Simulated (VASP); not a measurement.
# Al4Co4H in VASP: relaxation of the atoms with PBEsol

Aim: the relaxation of the atoms of Al4Co4H with PBEsol.

Everything below comes from runs of VASP 6.6.1. Logs are shortened: lines on timing, memory, paths and dates and some standing lists are left out, and cuts for length are marked.

## Step 1: The cell of the first run

The cell holds a slab with vacuum, 9 atoms: a = 2.823 Å, b = 3.992 Å, c = 24.988 Å, α = 90.00°, β = 90.00°, γ = 90.00°.

## Step 2: Relaxation of the atoms, PBEsol

Contents of INCAR:

```
PREC = Accurate
ENCUT = 520
EDIFF = 1E-6
ISMEAR = 0
SIGMA = 0.1
LREAL = False
LASPH = True
NELM = 100
ALGO = Normal
ISIF = 2
LWAVE = False
LCHARG = False
LDIPOL = True
IDIPOL = 3
DIPOL = 0.5 0.5 0.480
GGA = PS
IBRION = 2
NSW = 90
EDIFFG = -0.03
KPAR = 4
```

Contents of KPOINTS:

```
regular mesh
0
Gamma
  10 7 1
```

Contents of POSCAR:

```
Al4Co4H
1.0
    2.8225855360      0.0000000000      0.0000000000
    0.0000000000      3.9917387460      0.0000000000
    0.0000000000      0.0000000000     24.9876081190
Al Co H
4 4 1
Selective dynamics
Direct
    0.0000000000      0.5000000000      0.3401686131  F F F
    0.0000000000      0.0000000000      0.4200429798  F F F
    0.0000000000      0.5000000000      0.4998635796  T T T
    0.0000000000      0.0000000000      0.5836987154  T T T
    0.5000000000      0.0000000000      0.3401686131  F F F
    0.5000000000      0.5000000000      0.4200429798  F F F
    0.5000000000      0.0000000000      0.4991833069  T T T
    0.5000000000      0.5000000000      0.5762740570  T T T
    0.0000000000      0.0000000000      0.6445288674  T T T
```

Potentials or basis: VASP PAW PBE potentials, release 64 (Al, Co, H).

Launch:

```bash
cat potpaw_PBE.64/Al/POTCAR potpaw_PBE.64/Co/POTCAR potpaw_PBE.64/H/POTCAR > POTCAR
mpirun -np 4 vasp_std > vasp.out
```

OUTCAR:

```text
PREC = Accurate
   ENCUT = 520
   EDIFF = 1E-6
   ISMEAR = 0
   LREAL = False
   LASPH = True
   NELM = 100
   ISIF = 2
   GGA = PS
   IBRION = 2
   NSW = 90
   EDIFFG = -0.03

 ion  position               nearest neighbor table
   1  0.000  0.500  0.340-   5 2.44   5 2.44   5 2.44   5 2.44   6 2.44   6 2.44   2 2.82   2 2.82

   2  0.000  0.000  0.420-   7 2.43   7 2.43   6 2.44   6 2.44   6 2.44   6 2.44   5 2.44   5 2.44
                             3 2.82   3 2.82   1 2.82   1 2.82
   3  0.000  0.500  0.500-   8 2.37   8 2.37   6 2.44   6 2.44   7 2.44   7 2.44   7 2.44   7 2.44
                             2 2.82   2 2.82   4 2.89   4 2.89
   4  0.000  0.000  0.584-   9 1.52   8 2.45   8 2.45   8 2.45   8 2.45   7 2.54   7 2.54   3 2.89
                             3 2.89
   5  0.500  0.000  0.340-   1 2.44   1 2.44   1 2.44   1 2.44   2 2.44   2 2.44   6 2.82   6 2.82

   6  0.500  0.500  0.420-   3 2.44   3 2.44   2 2.44   2 2.44   2 2.44   2 2.44   1 2.44   1 2.44
                             7 2.81   7 2.81   5 2.82   5 2.82
   7  0.500  0.000  0.499-   2 2.43   2 2.43   3 2.44   3 2.44   3 2.44   3 2.44   4 2.54   4 2.54
                             8 2.77   8 2.77   6 2.81   6 2.81
   8  0.500  0.500  0.576-   3 2.37   3 2.37   4 2.45   4 2.45   4 2.45   4 2.45   7 2.77   7 2.77

   9  0.000  0.000  0.645-   4 1.52

  LATTYP: Found a simple orthorhombic cell.
 ALAT       =     2.8225855360
 B/A-ratio  =     1.4142135624
 C/A-ratio  =     8.8527372511

  Lattice vectors:

 A1 = (   2.8225855360,   0.0000000000,   0.0000000000)
 A2 = (   0.0000000000,   3.9917387460,   0.0000000000)
 A3 = (   0.0000000000,   0.0000000000,  24.9876081190)

Analysis of symmetry for initial positions (statically):
=====================================================================
 Subroutine PRICEL returns:
 Original cell was already a primitive cell.

 Routine SETGRP: Setting up the symmetry group for a
 simple orthorhombic supercell.

 Subroutine GETGRP returns: Found  4 space group operations
 (whereof  4 operations were pure point group operations)
 out of a pool of  8 trial point group operations.

The static configuration has the point symmetry C_2v.

Analysis of symmetry for dynamics (positions and initial velocities):
=====================================================================
 Subroutine PRICEL returns:
 Original cell was already a primitive cell.

 Routine SETGRP: Setting up the symmetry group for a
 simple orthorhombic supercell.

 Subroutine GETGRP returns: Found  4 space group operations
 (whereof  4 operations were pure point group operations)
 out of a pool of  8 trial point group operations.

The dynamic configuration has the point symmetry C_2v.

Analysis of constrained symmetry for selective dynamics:
=====================================================================
 Subroutine PRICEL returns:
 Original cell was already a primitive cell.

 Routine SETGRP: Setting up the symmetry group for a
 simple orthorhombic supercell.

 Subroutine GETGRP returns: Found  4 space group operations
 (whereof  4 operations were pure point group operations)
 out of a pool of  8 trial point group operations.

The constrained configuration has the point symmetry C_2v.

 Subroutine INISYM returns: Found  4 space group operations
 (whereof  4 operations are pure point group operations),
 and found     1 'primitive' translations

----------------------------------------------------------------------------------------

                                     Primitive cell

  volume of cell :     281.5360

  direct lattice vectors                    reciprocal lattice vectors
     2.822585536  0.000000000  0.000000000     0.354285100  0.000000000  0.000000000
     0.000000000  3.991738746  0.000000000     0.000000000  0.250517397  0.000000000
     0.000000000  0.000000000 24.987608119     0.000000000  0.000000000  0.040019837

  length of vectors
     2.822585536  3.991738746 24.987608119     0.354285100  0.250517397  0.040019837

  position of ions in fractional coordinates (direct lattice)
     0.000000000  0.500000000  0.340168613
     0.000000000  0.000000000  0.420042980
     0.000000000  0.500000000  0.499863580
     0.000000000  0.000000000  0.583698715
     0.500000000  0.000000000  0.340168613
     0.500000000  0.500000000  0.420042980
     0.500000000  0.000000000  0.499183307
     0.500000000  0.500000000  0.576274057
     0.000000000  0.000000000  0.644528867

  ion indices of the primitive-cell ions
   primitive index   ion index
                 1           1
                 2           2
                 3           3
                 4           4
                 5           5
                 6           6
                 7           7
                 8           8
                 9           9

----------------------------------------------------------------------------------------

 KPOINTS: regular mesh

Automatic generation of k-mesh.
 Grid dimensions read from file:
 generate k-points for:   10    7    1

 Generating k-lattice:

  Cartesian coordinates                     Fractional coordinates (reciprocal lattice)
     0.035428510  0.000000000  0.000000000     0.100000000  0.000000000  0.000000000
     0.000000000  0.035788200  0.000000000     0.000000000  0.142857143  0.000000000
     0.000000000  0.000000000  0.040019837     0.000000000  0.000000000  1.000000000

  Length of vectors
     0.035428510  0.035788200  0.040019837

  Shift w.r.t. Gamma in fractional coordinates (k-lattice)
     0.000000000  0.000000000  0.000000000

 Subroutine IBZKPT returns following result:
 ===========================================

 Found     24 irreducible k-points:

 Following reciprocal coordinates:
            Coordinates               Weight
  0.000000  0.000000  0.000000      1.000000
  0.100000  0.000000  0.000000      2.000000
  0.200000  0.000000  0.000000      2.000000
  0.300000  0.000000  0.000000      2.000000
  0.400000  0.000000  0.000000      2.000000
  0.500000  0.000000  0.000000      1.000000
[... 16 lines left out ...]
  0.400000  0.428571  0.000000      4.000000
  0.500000  0.428571  0.000000      2.000000
   k-points           NKPTS =     24   k-points in BZ     NKDIM =     24   number of bands    NBANDS=     29
   number of dos      NEDOS =    301   number of ions     NIONS =      9
   total plane-waves  NPLWV = 138240
   dimension x,y,z NGX =    24 NGY =   30 NGZ =  192
   dimension x,y,z NGXF=    48 NGYF=   60 NGZF=  384
   ions per type =               4   4   1
   NGX,Y,Z   is equivalent  to a cutoff of  14.14, 12.49, 12.77 a.u.
   NGXF,Y,Z  is equivalent  to a cutoff of  28.27, 24.99, 25.55 a.u.
 SYSTEM =  unknown system
   PREC   = accura    normal or accurate (medium, high low for compatibility)
   ISTART =      0    job   : 0-new  1-cont  2-samecut
   ICHARG =      2    charge: 1-file 2-atom 10-const
   ISPIN  =      1    spin polarized calculation?
   LNONCOLLINEAR =      F non collinear calculations
   LSORBIT =      F    spin-orbit coupling
   LASPH  =      T    aspherical Exc in radial PAW
   ENCUT  =  520.0 eV  38.22 Ry    6.18 a.u.   5.25  7.42 46.46*2*pi/ulx,y,z
   NELM   =    100;   NELMIN=  2; NELMDL= -5     # of ELM steps
   EDIFF  = 0.1E-05   stopping-criterion for ELM
   LREAL  =      F    real-space projection
   EDIFFG = -.3E-01   stopping-criterion for IOM
   NSW    =     90    number of steps for IOM
   IBRION =      2    ionic relax: 0-MD 1-quasi-New 2-CG
   NFREE  =      1    steps in history (QN), initial steepest desc. (CG)
   ISIF   =      2    stress and relaxation
   ISYM   =      2    0-nonsym 1-usesym 2-fastsym
   POTIM  = 0.5000    time-step for ionic-motion
   TEBEG  =    0.0;   TEEND  =   0.0 temperature during run
   PSTRESS=    0.0 pullay stress
   NELECT =      49.0000    total number of electrons
   NUPDOWN=      -1.0000    fix difference up-down
   EMIN   =  10.00;   EMAX   =-10.00  energy-range for DOS
   EFERMI =   0.00;   METHOD = LEGACY
   ISMEAR =     0;   SIGMA  =   0.10  broadening in eV -4-tet -1-fermi 0-gaus
   EFERMI_NEDOS =   21; number of points for ismear=-14 and -15
   IALGO  =     38    algorithm
   IMIX   =      4    mixing-type and parameters
     AMIX     =   0.40;   BMIX     =  1.00
     AMIX_MAG =   1.60;   BMIX_MAG =  1.00
  volume/ion in A,a.u.               =      31.28       211.10
  Fermi-wavevector in a.u.,A,eV,Ry     =   0.914034  1.727273 11.367092  0.835458
  Thomas-Fermi vector in A             =   2.038614
   LORBIT       =      0    0 simple, 1 ext, 2 COOP (PROOUT), +10 PAW based schemes
   GGA     = PS    functional components
   LHFCALC =     F    Hartree Fock is set to
   AEXX    =    0.0000 exact exchange contribution
   IVDW    =     0    specifies the selected vdW correction
   LEPSILON=     F    determine dielectric tensor
   LRPA    =     F    only Hartree local field effects (RPA)
 conjugate gradient relaxation of ions
 non-spin polarized calculation
 Gauss-broadening in eV      SIGMA  =   0.10
  energy-cutoff  :      520.00
  volume of cell :      281.54
 maximum number of plane-waves:      7624
 NGX is ok and might be reduce to    24
   NGX = 11   NGY = 15   NGZ = 93

--------------------------------------- Ionic step        1  -------------------------------------------

 number of electron      48.9999971 magnetization

 Free energy of the ion-electron system (eV)
  ---------------------------------------------------
  ext. energy  EPLUGINS =         0.00000000
  ---------------------------------------------------
  free energy    TOTEN  =       -51.19856414 eV

  energy without entropy =      -51.15785108  energy(sigma->0) =      -51.17820761

------------------------ aborting loop because EDIFF is reached ----------------------------------------

  FORCE on cell =-STRESS in cart. coord.  units (eV):
  Direction    XX          YY          ZZ          XY          YZ          ZX
  --------------------------------------------------------------------------------------
  -------------------------------------------------------------------------------------
  Total       -3.2529168     -1.1607803      1.4504371      0.0000000      0.0000000      0.0000000
  in kB      -18.5118417     -6.6058195      8.2542111      0.0000000      0.0000000      0.0000000
  external PRESSURE =      -5.6211500 kB  Pullay stress =       0.0000000 kB
[... 24 lines left out ...]
  FREE ENERGIE OF THE ION-ELECTRON SYSTEM (eV)
  ---------------------------------------------------
  free  energy   TOTEN  =       -51.1985641430 eV

  energy  without entropy=      -51.1578510816  energy(sigma->0) =      -51.17820761

 dipolmoment           0.000000      0.000000     -0.028745 electrons x Angstroem

--------------------------------------- Ionic step        2  -------------------------------------------

 number of electron      48.9999973 magnetization

------------------------ aborting loop because EDIFF is reached ----------------------------------------
[... 75 lines left out ...]
  FREE ENERGIE OF THE ION-ELECTRON SYSTEM (eV)
  ---------------------------------------------------
  free  energy   TOTEN  =       -51.2952710763 eV

  energy  without entropy=      -51.2536704099  energy(sigma->0) =      -51.27447074

[... ionic steps 4 to 10 ...]

--------------------------------------- Ionic step       11  -------------------------------------------

 number of electron      48.9999972 magnetization

------------------------ aborting loop because EDIFF is reached ----------------------------------------
[... 81 lines left out ...]
--------------------------------------- Ionic step       13  -------------------------------------------

 number of electron      48.9999972 magnetization

 dipolmoment           0.000000      0.000000      0.050154 electrons x Angstroem

 Free energy of the ion-electron system (eV)
  ---------------------------------------------------
  ext. energy  EPLUGINS =         0.00000000
  ---------------------------------------------------
  free energy    TOTEN  =       -51.30193250 eV

  energy without entropy =      -51.26198237  energy(sigma->0) =      -51.28195744

 E-fermi :  -0.1928     XC(G=0):  -4.9662

 val. band max:       -0.1995857018   @ k =   0.5000   0.0000   0.0000
 cond. band min:      -0.1803814956   @ k =   0.4000   0.2857   0.0000
 fundamental gap:      0.0192042062
 Fermi energy:        -0.1927824249

 k-point     1 :       0.0000    0.0000    0.0000
  band No.  band energies     occupation
      1     -10.6715      2.00000
      2      -9.2233      2.00000
      3      -7.3668      2.00000
      4      -5.6742      2.00000
      5      -3.8316      2.00000
      6      -3.1278      2.00000
[... 757 lines left out ...]
     28       0.3188      0.00000
     29       0.3937      0.00000

------------------------ aborting loop because EDIFF is reached ----------------------------------------

 vacuum level on the upper side and lower side of the slab       (xc-potential included)         0.263        -0.525

  FORCE on cell =-STRESS in cart. coord.  units (eV):
  Direction    XX          YY          ZZ          XY          YZ          ZX
  --------------------------------------------------------------------------------------
  -------------------------------------------------------------------------------------
  Total       -2.9402063     -0.9985102      0.1597824      0.0000000      0.0000000      0.0000000
  in kB      -16.7322554     -5.6823657      0.9092965      0.0000000      0.0000000      0.0000000
  external PRESSURE =      -7.1684415 kB  Pullay stress =       0.0000000 kB
[... 24 lines left out ...]
  FREE ENERGIE OF THE ION-ELECTRON SYSTEM (eV)
  ---------------------------------------------------
  free  energy   TOTEN  =       -51.3019325001 eV

  energy  without entropy=      -51.2619823742  energy(sigma->0) =      -51.28195744

 reached required accuracy - stopping structural energy minimisation

 vacuum level on the upper side and lower side of the slab         5.479         4.674
```

Run time: 13 min. Hardware: 4 MPI ranks of Intel Xeon Platinum 8375C at 2.90GHz (Ice Lake), shared host; peak memory 0.5 GiB.

What came out:

| Item | Value |
| --- | --- |
| Free energy | -51.3019 eV |
| Energy gained by relaxing | 11.5 meV/atom |
| Ionic steps | 13 |
| Band gap on the k mesh | zero (an odd number of electrons rules out a gap without spin polarisation) |

The path:
```
step  energy change (eV)  largest force on free atoms (eV/Å)  pressure (GPa)
   1              0.0000                              1.6812           -0.56
   2             -0.0887                              0.5078           -0.79
   3             -0.0967                              0.1228           -0.77
   4             -0.0967                              0.1180           -0.75
   5             -0.0980                              0.1012           -0.74
   6             -0.1008                              0.0865           -0.71
   7             -0.1012                              0.1497           -0.62
   8             -0.1019                              0.1008           -0.66
   9             -0.1028                              0.0780           -0.67
  10             -0.1028                              0.0791           -0.64
  11             -0.1031                              0.0478           -0.71
  12             -0.1031                              0.0345           -0.70
  13             -0.1034                              0.0289           -0.72
```

Final structure:
```
CELL_PARAMETERS angstrom
2.82259 0.00000 0.00000
0.00000 3.99174 0.00000
0.00000 0.00000 24.98761
ATOMIC_POSITIONS crystal
Al 0.00000 0.50000 0.34017
Al 0.00000 0.00000 0.42004
Al 0.00000 0.50000 0.49904
Al 0.00000 0.00000 0.58278
Co 0.50000 0.00000 0.34017
Co 0.50000 0.50000 0.42004
Co 0.50000 0.00000 0.50001
Co 0.50000 0.50000 0.57386
H 0.00000 0.00000 0.64845
```

Levels at points of the mesh, in eV from the Fermi level:
| k point | band 21 | band 22 | band 23 | band 24 | band 25 | band 26 | band 27 | band 28 |
| --- | --- | --- | --- | --- | --- | --- | --- | --- |
| (0.00, 0.00, 0.00) | -0.46 | -0.43 | -0.42 | -0.42 | -0.32 | -0.29 | 1.08 | 2.07 |
| (0.50, 0.00, 0.00) | -0.27 | -0.03 | -0.01 | 0.48 | 0.58 | 0.73 | 1.03 | 2.29 |

Caveat: the PAW data sets were made with another functional, which shifts forces and pressure a little; the run has no spin polarisation. Spin polarisation is off, so any magnetic state and its effect on volume and gap are missing.
